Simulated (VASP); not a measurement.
Here is a VASP 6.6.1 calculation.

The input INCAR:

```
SYSTEM = B2Se3
  PREC = Accurate
  ENCUT = 520
  EDIFF = 1E-6
  ISMEAR = 0
  SIGMA = 0.1
  LREAL = .False.
  LASPH = .True.
  NELM = 100
  ALGO = Normal
  ISIF = 2
  LWAVE = .False.
  LCHARG = .False.
  GGA = PE
  NBANDS = 20
```

KPOINTS

```
Automatic mesh
0
Gamma
  6 6 6
  0 0 0
```

The input POSCAR:

```
B2Se3
1.0
    1.6212658743      0.9360382890      9.8777852213
   -1.6212658743      0.9360382890      9.8777852213
    0.0000000000     -1.8720765779      9.8777852213
B Se
2 3
Direct
    0.3913592213      0.3913592213      0.3913592213
    0.6086407787      0.6086407787      0.6086407787
    0.0000000000      0.0000000000      0.0000000000
    0.2407477990      0.2407477990      0.2407477990
    0.7592522010      0.7592522010      0.7592522010
```

Potentials or basis: VASP PAW PBE potentials, release 64 (B, Se).

The run is started by

```console
$ cat potpaw_PBE.64/B/POTCAR potpaw_PBE.64/Se/POTCAR > POTCAR
$ mpirun -np 1 vasp_std > vasp.out
```

Task: Predict the pressure.

Result: 0.2 GPa.

Task: Estimate the band gap on the k mesh.

Result: Zero (bands 12 and 13 overlap by 0.86 eV).

Forces on the atoms (eV/Å):
```
B    0.000  0.000 -0.028
B    0.000  0.000  0.028
Se   0.000  0.000  0.000
Se   0.000  0.000 -0.035
Se   0.000  0.000  0.035
```

Caveat: the k points lie up to 0.37 Å⁻¹ apart, too coarse for converged energies and pressures of a metal.

Run time: the PBE single point behind this (5 atoms in its input) took 6.2 min (wall time) on one MPI rank of AMD EPYC 9R45 (Zen 5). The host was shared with other jobs.
